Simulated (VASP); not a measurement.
# Si2BiTe2 (P6/mmm) in VASP: relaxation of cell and atoms with PBE

Aim: the relaxation of cell and atoms of Si2BiTe2 with PBE.

All numbers are computed with VASP 6.6.1; they aren't measurements. Logs are shortened: lines on timing, memory, paths and dates and some standing lists are left out, and cuts for length are marked.

## 1. The cell of the first run

Symmetry: P6/mmm, No. 191, hexagonal system. The conventional cell has a = 5.267 Å, b = 5.267 Å, c = 5.657 Å, α = 90.00°, β = 90.00°, γ = 120.00°. Si (site symmetry -6m2) has 2 Te at 2.83 Å and 3 Si at 3.04 Å and 3 Bi at 3.04 Å within 3.7 Å. Bi (site symmetry 6/mmm) has 6 Si at 3.04 Å and 12 Te at 4.15 Å within 4.2 Å. Te (site symmetry -6m2) has 2 Si at 2.83 Å and 3 Te at 3.04 Å within 3.7 Å.

The cell was generated, and may not be a known phase.

## 2. Relaxation of cell and atoms, PBE

The input, INCAR:

```
SYSTEM = Si2BiTe2
PREC = Accurate ; ENCUT = 600
EDIFF = 1E-7 ; ISMEAR = 0
SIGMA = 0.1 ; LREAL = .False.
LASPH = .True. ; NELM = 60
ALGO = Normal ; ISIF = 3
LWAVE = .False. ; LCHARG = .False.
GGA = PE ; IBRION = 2
NSW = 100 ; EDIFFG = -0.01
```

The input, KPOINTS:

```
regular mesh
0
Gamma
  12 12 8
  0 0 0
```

The input, POSCAR:

```
Si2BiTe2
1.0
    5.2668820625      0.0000000000      0.0000000000
   -2.6334410312      4.5612536648      0.0000000000
    0.0000000000      0.0000000000      5.6565808121
Si Bi Te
2 1 2
Direct
    0.3333333333      0.6666666667      0.0000000000
    0.6666666667      0.3333333333      0.0000000000
    0.0000000000      0.0000000000      0.0000000000
    0.3333333333      0.6666666667      0.5000000000
    0.6666666667      0.3333333333      0.5000000000
```

Potentials or basis: VASP PAW PBE potentials, release 64 (Si, Bi_d, Te).

The run is started by

```console
$ cat potpaw_PBE.64/Si/POTCAR potpaw_PBE.64/Bi_d/POTCAR potpaw_PBE.64/Te/POTCAR > POTCAR
$ mpirun -np 1 vasp_std > vasp.out
```

OUTCAR:

```text
SYSTEM = Si2BiTe2
   PREC = Accurate
   ENCUT = 600
   EDIFF = 1E-7
   ISMEAR = 0
   LREAL = .False.
   LASPH = .True.
   NELM = 60
   ISIF = 3
   GGA = PE
   IBRION = 2
   NSW = 100
   EDIFFG = -0.01

 ion  position               nearest neighbor table
   1  0.333  0.667  0.000-   4 2.83   4 2.83   2 3.04   3 3.04   2 3.04   3 3.04   3 3.04   2 3.04

   2  0.667  0.333  0.000-   5 2.83   5 2.83   1 3.04   3 3.04   1 3.04   3 3.04   3 3.04   1 3.04

   3  0.000  0.000  0.000-   1 3.04   2 3.04   1 3.04   2 3.04   2 3.04   1 3.04
   4  0.333  0.667  0.500-   1 2.83   1 2.83   5 3.04   5 3.04   5 3.04
   5  0.667  0.333  0.500-   2 2.83   2 2.83   4 3.04   4 3.04   4 3.04

  LATTYP: Found a hexagonal cell.
 ALAT       =     5.2668820625
 C/A-ratio  =     1.0739904074

  Lattice vectors:

 A1 = (   5.2668820625,   0.0000000000,   0.0000000000)
 A2 = (  -2.6334410312,   4.5612536648,   0.0000000000)
 A3 = (   0.0000000000,   0.0000000000,   5.6565808121)

Analysis of symmetry for initial positions (statically):
=====================================================================
 Subroutine PRICEL returns:
 Original cell was already a primitive cell.

 Routine SETGRP: Setting up the symmetry group for a
 hexagonal supercell.

 Subroutine GETGRP returns: Found 24 space group operations
 (whereof 24 operations were pure point group operations)
 out of a pool of 24 trial point group operations.

The static configuration has the point symmetry D_6h.

Analysis of symmetry for dynamics (positions and initial velocities):
=====================================================================
 Subroutine PRICEL returns:
 Original cell was already a primitive cell.

 Routine SETGRP: Setting up the symmetry group for a
 hexagonal supercell.

 Subroutine GETGRP returns: Found 24 space group operations
 (whereof 24 operations were pure point group operations)
 out of a pool of 24 trial point group operations.

The dynamic configuration has the point symmetry D_6h.

 Subroutine INISYM returns: Found 24 space group operations
 (whereof 24 operations are pure point group operations),
 and found     1 'primitive' translations

----------------------------------------------------------------------------------------

                                     Primitive cell

  volume of cell :     135.8914

  direct lattice vectors                    reciprocal lattice vectors
     5.266882062  0.000000000  0.000000000     0.189865653  0.109618986  0.000000000
    -2.633441031  4.561253665  0.000000000     0.000000000  0.219237971  0.000000000
     0.000000000  0.000000000  5.656580812     0.000000000  0.000000000  0.176785241

  length of vectors
     5.266882062  5.266882062  5.656580812     0.219237971  0.219237971  0.176785241

  position of ions in fractional coordinates (direct lattice)
     0.333333333  0.666666667  0.000000000
     0.666666667  0.333333333  0.000000000
     0.000000000  0.000000000  0.000000000
     0.333333333  0.666666667  0.500000000
     0.666666667  0.333333333  0.500000000

  ion indices of the primitive-cell ions
   primitive index   ion index
                 1           1
                 2           2
                 3           3
                 4           4
                 5           5

----------------------------------------------------------------------------------------

 KPOINTS: regular mesh

Automatic generation of k-mesh.
 Grid dimensions read from file:
 generate k-points for:   12   12    8

 Generating k-lattice:

  Cartesian coordinates                     Fractional coordinates (reciprocal lattice)
     0.015822138  0.009134915  0.000000000     0.083333333  0.000000000  0.000000000
     0.000000000  0.018269831  0.000000000     0.000000000  0.083333333  0.000000000
     0.000000000  0.000000000  0.022098155     0.000000000  0.000000000  0.125000000

  Length of vectors
     0.018269831  0.018269831  0.022098155

  Shift w.r.t. Gamma in fractional coordinates (k-lattice)
     0.000000000  0.000000000  0.000000000

 Subroutine IBZKPT returns following result:
 ===========================================

 Found     95 irreducible k-points:

 Following reciprocal coordinates:
            Coordinates               Weight
  0.000000  0.000000  0.000000      1.000000
  0.083333  0.000000  0.000000      6.000000
  0.166667  0.000000  0.000000      6.000000
  0.250000 -0.000000  0.000000      6.000000
  0.333333 -0.000000  0.000000      6.000000
  0.416667 -0.000000  0.000000      6.000000
[... 16 lines left out ...]
  0.250000 -0.000000  0.125000     12.000000
  0.333333 -0.000000  0.125000     12.000000
 [... further k-points ...]
   k-points           NKPTS =     95   k-points in BZ     NKDIM =     95   number of bands    NBANDS=     21
   number of dos      NEDOS =    301   number of ions     NIONS =      5
   total plane-waves  NPLWV =  84672
   dimension x,y,z NGX =    42 NGY =   42 NGZ =   48
   dimension x,y,z NGXF=    84 NGYF=   84 NGZF=   96
   ions per type =               2   1   2
   NGX,Y,Z   is equivalent  to a cutoff of  13.26, 13.26, 14.11 a.u.
   NGXF,Y,Z  is equivalent  to a cutoff of  26.51, 26.51, 28.21 a.u.
 SYSTEM =  Si2BiTe2
   PREC   = accura    normal or accurate (medium, high low for compatibility)
   ISTART =      0    job   : 0-new  1-cont  2-samecut
   ICHARG =      2    charge: 1-file 2-atom 10-const
   ISPIN  =      1    spin polarized calculation?
   LNONCOLLINEAR =      F non collinear calculations
   LSORBIT =      F    spin-orbit coupling
   LASPH  =      T    aspherical Exc in radial PAW
   ENCUT  =  600.0 eV  44.10 Ry    6.64 a.u.  10.52 10.52 11.30*2*pi/ulx,y,z
   NELM   =     60;   NELMIN=  2; NELMDL= -5     # of ELM steps
   EDIFF  = 0.1E-06   stopping-criterion for ELM
   LREAL  =      F    real-space projection
   EDIFFG = -.1E-01   stopping-criterion for IOM
   NSW    =    100    number of steps for IOM
   IBRION =      2    ionic relax: 0-MD 1-quasi-New 2-CG
   NFREE  =      1    steps in history (QN), initial steepest desc. (CG)
   ISIF   =      3    stress and relaxation
   ISYM   =      2    0-nonsym 1-usesym 2-fastsym
   POTIM  = 0.5000    time-step for ionic-motion
   TEBEG  =    0.0;   TEEND  =   0.0 temperature during run
   PSTRESS=    0.0 pullay stress
   NELECT =      35.0000    total number of electrons
   NUPDOWN=      -1.0000    fix difference up-down
   EMIN   =  10.00;   EMAX   =-10.00  energy-range for DOS
   EFERMI =   0.00;   METHOD = LEGACY
   ISMEAR =     0;   SIGMA  =   0.10  broadening in eV -4-tet -1-fermi 0-gaus
   EFERMI_NEDOS =   21; number of points for ismear=-14 and -15
   IALGO  =     38    algorithm
   IMIX   =      4    mixing-type and parameters
     AMIX     =   0.40;   BMIX     =  1.00
     AMIX_MAG =   1.60;   BMIX_MAG =  1.00
  volume/ion in A,a.u.               =      27.18       183.41
  Fermi-wavevector in a.u.,A,eV,Ry     =   1.041598  1.968335 14.761327  1.084927
  Thomas-Fermi vector in A             =   2.176226
   LORBIT       =      0    0 simple, 1 ext, 2 COOP (PROOUT), +10 PAW based schemes
   GGA     = PE    functional components
   LHFCALC =     F    Hartree Fock is set to
   AEXX    =    0.0000 exact exchange contribution
   IVDW    =     0    specifies the selected vdW correction
   LEPSILON=     F    determine dielectric tensor
   LRPA    =     F    only Hartree local field effects (RPA)
 conjugate gradient relaxation of ions
 non-spin polarized calculation
 Gauss-broadening in eV      SIGMA  =   0.10
  energy-cutoff  :      600.00
  volume of cell :      135.89
 maximum number of plane-waves:      4574
   NGX = 21   NGY = 21   NGZ = 23

--------------------------------------- Ionic step        1  -------------------------------------------

 number of electron      35.0000003 magnetization

 Free energy of the ion-electron system (eV)
  ---------------------------------------------------
  ext. energy  EPLUGINS =         0.00000000
  ---------------------------------------------------
  free energy    TOTEN  =       -18.56961310 eV

  energy without entropy =      -18.55531777  energy(sigma->0) =      -18.56246543

------------------------ aborting loop because EDIFF is reached ----------------------------------------

  FORCE on cell =-STRESS in cart. coord.  units (eV):
  Direction    XX          YY          ZZ          XY          YZ          ZX
  --------------------------------------------------------------------------------------
  -------------------------------------------------------------------------------------
  Total        0.3084778      0.3084778     -0.3013408      0.0000000      0.0000000     -0.0000000
  in kB        3.6369951      3.6369951     -3.5528482      0.0000000      0.0000000     -0.0000000
  external PRESSURE =       1.2403807 kB  Pullay stress =       0.0000000 kB
[... 102 lines left out ...]
  energy  without entropy=      -18.5560217454  energy(sigma->0) =      -18.56347369

--------------------------------------- Ionic step        4  -------------------------------------------

 number of electron      35.0000001 magnetization

 Free energy of the ion-electron system (eV)
  ---------------------------------------------------
  ext. energy  EPLUGINS =         0.00000000
  ---------------------------------------------------
  free energy    TOTEN  =       -18.57094980 eV

  energy without entropy =      -18.55594784  energy(sigma->0) =      -18.56344882

 E-fermi :   6.7181     XC(G=0):  -9.6482

 val. band max:        6.7122460697   @ k =   0.2500   0.0833   0.1250
 cond. band min:       6.7181436892   @ k =   0.3333  -0.0000   0.0000
 fundamental gap:      0.0058976196
 Fermi energy:         6.7180687045

 k-point     1 :       0.0000    0.0000    0.0000
  band No.  band energies     occupation
      1     -16.0219      2.00000
      2     -16.0219      2.00000
      3     -15.9623      2.00000
      4     -15.9623      2.00000
      5     -15.9604      2.00000
      6      -6.8504      2.00000
[... 550 lines left out ...]
      5     -15.9586      2.00000
      6      -6.2082      2.00000
[... 13 lines left out ...]
     20       8.7267      0.00000
     21       9.1347      0.00000

 [... further k-points ...]

------------------------ aborting loop because EDIFF is reached ----------------------------------------

  FORCE on cell =-STRESS in cart. coord.  units (eV):
  Direction    XX          YY          ZZ          XY          YZ          ZX
  --------------------------------------------------------------------------------------
  -------------------------------------------------------------------------------------
  Total        0.0040323      0.0040323      0.0093803      0.0000000      0.0000000      0.0000000
  in kB        0.0474542      0.0474542      0.1103919      0.0000000      0.0000000      0.0000000
  external PRESSURE =       0.0684334 kB  Pullay stress =       0.0000000 kB
[... 20 lines left out ...]
  FREE ENERGIE OF THE ION-ELECTRON SYSTEM (eV)
  ---------------------------------------------------
  free  energy   TOTEN  =       -18.5709498023 eV

  energy  without entropy=      -18.5559478387  energy(sigma->0) =      -18.56344882

 reached required accuracy - stopping structural energy minimisation
```

Wall time 6.8 min (1 thread of Intel Xeon 6975P-C (Granite Rapids), shared host); peak memory 0.54 GiB.

Results:

```yaml
Free_energy: -18.5709 eV
Relaxed_volume: 27.23 Å³/atom
Relaxed_cell: a = 5.281 Å, b = 5.281 Å, c = 5.637 Å, α = 90.00°, β = 90.00°, γ = 120.00°
Space_group_after_relaxing_to_0.1_Å: P6/mmm (No. 191)
Energy_gained_by_relaxing: 0.3 meV/atom
Ionic_steps: 4
Pressure_after_relaxing: 0.0 GPa
Band_gap_on_the_k_mesh: zero (an odd number of electrons rules out a gap without spin polarisation)
```

The path:
```csv
step,energy change (eV),largest force (eV/Å),pressure (GPa),volume (Å³)
1,0.0000,0.0000,0.12,135.89
2,-0.0013,0.0000,-0.05,136.30
3,-0.0013,0.0000,-0.05,136.29
4,-0.0013,0.0000,0.01,136.14
```

Final structure:
```
Si Bi Te
1.0
     5.28088    0.00000    0.00000
    -2.64044    4.57338    0.00000
     0.00000    0.00000    5.63696
Si Bi Te
2 1 2
Direct
  0.33333 0.66667 0.00000
  0.66667 0.33333 0.00000
  0.00000 0.00000 0.00000
  0.33333 0.66667 0.50000
  0.66667 0.33333 0.50000
```

Levels at points of the mesh, in eV from the Fermi level:
```
           k point  band 15  band 16  band 17  band 18  band 19  band 20
(0.00, 0.00, 0.00)    -3.00    -2.99    -1.21    -1.21     0.40     0.40
(0.50, 0.00, 0.00)    -2.94    -0.54    -0.38     1.00     1.20     2.06
(0.00, 0.00, 0.50)    -2.20    -2.20    -1.60    -1.52    -0.61    -0.61
(0.50, 0.00, 0.50)    -0.17    -0.06     0.03     0.52     1.00     1.39
```

Caveat: the highest band is partly filled, so the run has too few bands; spin-orbit coupling is left out, which moves the levels of the heavy elements; an odd number of electrons without spin polarisation forces a metal; a magnetic or distorted state may lie lower.
